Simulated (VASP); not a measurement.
Wanted: the native input for a VASP 6.6.1 run.

| Property | Result |
| --- | --- |
| Task | relaxation of cell and atoms |
| Functional | PBEsol |
| Potentials or basis | VASP PAW PBE potentials, release 64 (Lu, H) |
| Cutoff | 600 eV |
| k mesh | 12 × 12 × 12 |
| Occupations | fermi-dirac, width 0.1 eV |
| Spin | no spin polarisation |
| Dipole correction | no |
| Further INCAR settings | ALGO = Normal; EDIFF = 1e-07; IBRION = 2; EDIFFG = -0.002; NSW = 100; ISIF = 3 |

The structure of LuH2 lies in POSCAR:

```
LuH2
1.0
    0.0000000000      2.5165000000      2.5165000000
    2.5165000000      0.0000000000      2.5165000000
    2.5165000000      2.5165000000      0.0000000000
Lu H
1 2
Direct
    0.0000000000      0.0000000000      0.0000000000
    0.2500000000      0.2500000000      0.2500000000
    0.7500000000      0.7500000000      0.7500000000
```

These files were run (other wordings do the same):

INCAR

```
PREC = Accurate
ENCUT = 600
EDIFF = 1E-7
ISMEAR = -1
SIGMA = 0.1
LREAL = False
LASPH = True
NELM = 120
ALGO = Normal
ISIF = 3
LWAVE = False
LCHARG = False
GGA = PS
IBRION = 2
NSW = 100
EDIFFG = -0.002
GGA_COMPAT = False
NELMIN = 4
```

KPOINTS

```
Automatic mesh
0
Gamma
  12 12 12
```

Potentials or basis: VASP PAW PBE potentials, release 64 (Lu, H).

Command:

```console
$ cat potpaw_PBE.64/Lu/POTCAR potpaw_PBE.64/H/POTCAR > POTCAR
$ mpirun -np 1 vasp_std > vasp.out
```

Results of the run:

```
Relaxed volume                        : 10.20 Å³/atom
Relaxed cell                          : a = 3.511 Å, b = 3.511 Å, c = 3.511 Å, α = 60.00°, β = 60.00°, γ = 60.00°
Space group after relaxing (to 0.1 Å) : Fm-3m (No. 225)
Energy gained by relaxing             : 4.9 meV/atom
Ionic steps                           : 4
Pressure after relaxing               : 0.0 GPa
Band gap on the k mesh                : zero (an odd number of electrons rules out a gap without spin polarisation)
```

Caveat: the PAW data sets were made with another functional, which shifts forces and pressure a little; spin-orbit coupling is left out, which moves the levels of the heavy elements; an odd number of electrons without spin polarisation forces a metal; a magnetic or distorted state may lie lower.

Run time: 4.4 min on 1 thread of Intel Xeon 8481C, on a shared host, peak memory 0.21 GiB.
